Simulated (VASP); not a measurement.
A run of VASP 6.6.1 is set up as follows.

INCAR

```
SYSTEM = MgO
ALGO = Normal
DIPOL = 0.5 0.5 0.500
EDIFF = 1E-6
ENCUT = 520
GGA = PE
GGA_COMPAT = .FALSE.
IDIPOL = 3
ISIF = 2
ISMEAR = 0
LASPH = .TRUE.
LCHARG = .FALSE.
LDIPOL = .TRUE.
LREAL = .FALSE.
LWAVE = .FALSE.
NBANDS = 11
NELM = 120
NELMDL = -8
PREC = Accurate
SIGMA = 0.02
```

The input KPOINTS:

```
k-points
0
G
  9 9 1
  0 0 0
```

The input POSCAR:

```
MgO
1.0
    3.2640000000      0.0000000000      0.0000000000
   -1.6320000000      2.8267069180      0.0000000000
    0.0000000000      0.0000000000     28.0000000000
Mg O
1 1
Direct
    0.3333333333      0.6666666667      0.5127500000
    0.6666666667      0.3333333333      0.4872500000
```

Potentials or basis: VASP PAW PBE potentials, release 64 (Mg, O).

Run with:

```sh
$ cat potpaw_PBE.64/Mg/POTCAR potpaw_PBE.64/O/POTCAR > POTCAR
$ mpirun -np 1 vasp_std > vasp.out
```

**Question.** Predict the band gap on the k mesh.

**Answer.** 1.07 eV.

**Question.** Predict the largest force.

**Answer.** 3.354 eV/Å.

Forces on the atoms (eV/Å):
```
Mg   0.000  0.000 -3.354
O    0.000  0.000  3.354
```

The PBE single point behind this (2 atoms in its input) needed 45 s (wall time) on one MPI rank of Intel Xeon 8481C. The host was shared with other jobs.
